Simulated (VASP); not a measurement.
**SnSe: single point with LDA**

SnSe, a slab with vacuum:

```
Sn Se
1.0
     4.25275    0.00000    0.00000
     0.00000    4.25275    0.00000
     0.00000    0.00000   10.65023
Sn Se
2 2
Cartesian
  2.1264 0.0000 4.0275
  0.0000 2.1264 6.6227
  2.1264 0.0000 6.6221
  0.0000 2.1264 4.0282
```

This cell differs from its parent crystal: strain +0.015 along x and y, -0.030 along z.

- Program: VASP 6.6.1
- Task: single point
- Functional: LDA
- Potentials or basis: VASP PAW LDA potentials, release 64 (Sn_d, Se)
- Cutoff: 520 eV
- k mesh: 6 × 6 × 4
- Occupations: gaussian, width 0.05 eV
- Spin: no spin polarisation
- Dipole correction: no
- Further INCAR settings: ALGO = Normal; EDIFF = 1e-07; NBANDS = 28

| Property | Result |
| --- | --- |
| Largest force | 0.459 eV/Å |
| Band gap on the k mesh | 1.35 eV |

Forces in eV/Å, atoms in the order of the input:
```
Sn   0.000  0.000 -0.459
Sn   0.000  0.000  0.459
Se   0.000  0.000  0.452
Se   0.000  0.000 -0.452
```

Levels at points of the mesh, in eV from the valence-band top:
```tsv
k point	band 18	band 19	band 20	band 21	band 22	band 23
(0.00, 0.00, 0.00)	-1.81	-1.81	-0.46	1.86	3.55	3.90
(0.50, 0.00, 0.00)	-1.68	-0.25	-0.25	1.51	1.51	1.99
(0.50, 0.50, 0.00)	-3.35	-1.76	-1.76	3.90	3.90	4.62
(0.00, 0.00, 0.50)	-1.81	-1.81	-0.46	1.66	3.55	4.40
(0.50, 0.00, 0.50)	-1.68	-0.25	-0.25	1.51	1.51	1.99
(0.50, 0.50, 0.50)	-3.35	-1.76	-1.76	3.85	3.85	4.68
```

It took 54 s on 1 thread of Intel(R) Xeon(R) 6975P-C (Granite Rapids), on a shared host, peak memory 0.31 GiB.

Caveat: the cell differs from its parent crystal (strain +0.015 along x and y, -0.030 along z); there is no dipole correction, which matters where the two faces differ; spin-orbit coupling is left out, which moves the levels of the heavy elements.
